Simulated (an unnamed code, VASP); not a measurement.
# NaF in VASP and in the unnamed code

The input POSCAR:

```
NaF
1.0
    0.0000000000      2.4795884732      2.4795884732
    2.4795884732      0.0000000000      2.4795884732
    2.4795884732      2.4795884732      0.0000000000
Na F
1 1
Direct
    0.0000000000      0.0000000000      0.0000000000
    0.2500000000      0.2500000000      0.2500000000
```

Contents of INCAR.step1:

```
SYSTEM = NaF
  PREC = Accurate
  ENCUT = 1250
  ISMEAR = 0
  SIGMA = 0.01
  LREAL = .False.
  LASPH = .True.
  NELM = 120
  NBANDS = 15
  GGA = PE
  ALGO = Normal
  EDIFF = 1E-5
  LWAVE = .True.
  LCHARG = .False.
  GGA_COMPAT = .False.
```

The input INCAR.step2:

```
SYSTEM = NaF
  PREC = Accurate
  ENCUT = 1250
  EDIFF = 1E-6
  ISMEAR = 0
  SIGMA = 0.01
  LREAL = .False.
  LASPH = .True.
  NELM = 120
  ALGO = Normal
  ISIF = 2
  LWAVE = .False.
  LCHARG = .False.
  METAGGA = R2SCAN
  LMIXTAU = .True.
  NBANDS = 15
  ISTART = 1
  GGA_COMPAT = .False.
```

The input KPOINTS:

```
Automatic mesh
0
Gamma
  8 8 8
  0 0 0
```

Input for the unnamed code:

```yaml
crystal:
  lattice:
    - [0.0, 2.4795884732, 2.4795884732]
    - [2.4795884732, 0.0, 2.4795884732]
    - [2.4795884732, 2.4795884732, 0.0]
  atoms:
    - { symbol: Na, position: [0.0, 0.0, 0.0] }
    - { symbol: F, position: [0.25, 0.25, 0.25] }
kpoints:
  mp_grid: { grid: [8, 8, 8] }
hamiltonian:
  xc: r2scan
scf:
  occupations: { method: fixed }
  n_extra_bands: 4
output:
  forces: true
  stress: true
  eigenvalues: true
```

Alike in both runs: task single point; functional r2SCAN; k mesh 8 × 8 × 8; no spin polarisation.

|  | VASP | unnamed code |
| --- | --- | --- |
| version | VASP 6.6.1 | unnamed code |
| potentials or method | VASP PAW PBE potentials, release 64 (Na_sv, F) | plane waves, PAW |
| plane-wave cutoff (eV) | 1250 | 500 |
| occupations | gaussian, width 0.01 eV | fixed |
| valence electrons in the cell | 16 | 16 |

|  | VASP | unnamed code | unnamed code less VASP |
| --- | --- | --- | --- |
| gap on the k mesh at the Fermi level (eV) | 6.46 | 6.47 | +0.002 |
| pressure (GPa) | 2.6 | 2.7 | +0.05 |

VASP's potentials were made for PBE, not for r2SCAN.

Run times:

- unnamed code: 1.8 s of wall time on 2 threads of an Arm Neoverse V1, started by `dft run input.yaml --threads 2 --pin off --max-ram 2764MiB --backend cpu --events-out ev --progress --plain --runs-dir out`.

Each run was timed once on a shared host, so it is rough. A run may also have computed things that aren't shown. The unnamed code was a development build.
